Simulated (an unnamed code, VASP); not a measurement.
**Hg3H: VASP beside the unnamed code**

```xyz
4
Lattice="3.3604 -0.0933 0.0460 -1.5547 2.9111 0.3996 -0.8018 -0.2489 9.2266" Properties=species:S:1:pos:R:3 pbc="T T T"
Hg    2.0901    1.7600    3.0600
Hg   -1.0863    0.8089    6.6122
Hg    0.0000    0.0000    0.0000
H    -1.1783    1.3311    4.8131
```

Alike in both runs: functional PBE; k mesh 12 × 12 × 4; occupations gaussian, width 0.1 eV; no spin polarisation.

The unnamed code relaxed the structure, and its values are those at the end. VASP's run is a single point on that final structure, the one shown.

|  | VASP | unnamed code |
| --- | --- | --- |
| version | VASP 6.6.1 | unnamed code |
| potentials or method | VASP PAW PBE potentials, release 64 (Hg, H) | scalar-relativistic, plane waves, PAW |
| plane-wave cutoff (eV) | 500 | 420 |
| valence electrons in the cell | 37 | 61 |

```tsv
	VASP	unnamed code	unnamed code less VASP
gap on the k mesh at the Fermi level (eV)	none	none	-
pressure (GPa)	0.3	0.0	-0.24
rms of the force components (eV/Å)	0.004	0.001	-0.0030
```

A gap of «none» marks a metal or a gap that the smearing closes. VASP's potentials hold 37 valence electrons a cell and the unnamed code's 61, so a difference there can come from the potentials and not from the codes.

Neither program's run includes spin-orbit coupling.

How long it took:

|  | VASP | unnamed code |
| --- | --- | --- |
| wall time | not given | 6.5 min |
| run on | 1 core | 2 threads |
| processor | AMD EPYC 9755 | Arm Neoverse V1 |
| launch command | `mpirun -np 1 vasp_std > vasp.out` | `dft run input.yaml --threads 2 --pin off --max-ram 5120MiB --backend cpu --events-out ev --progress --plain --runs-dir out` |

Each run was timed once on a host shared with other jobs, which can slow it. The unnamed code's time covers its whole relaxation, of 17 steps. The unnamed code was a development build. These times show the scale of the cost.
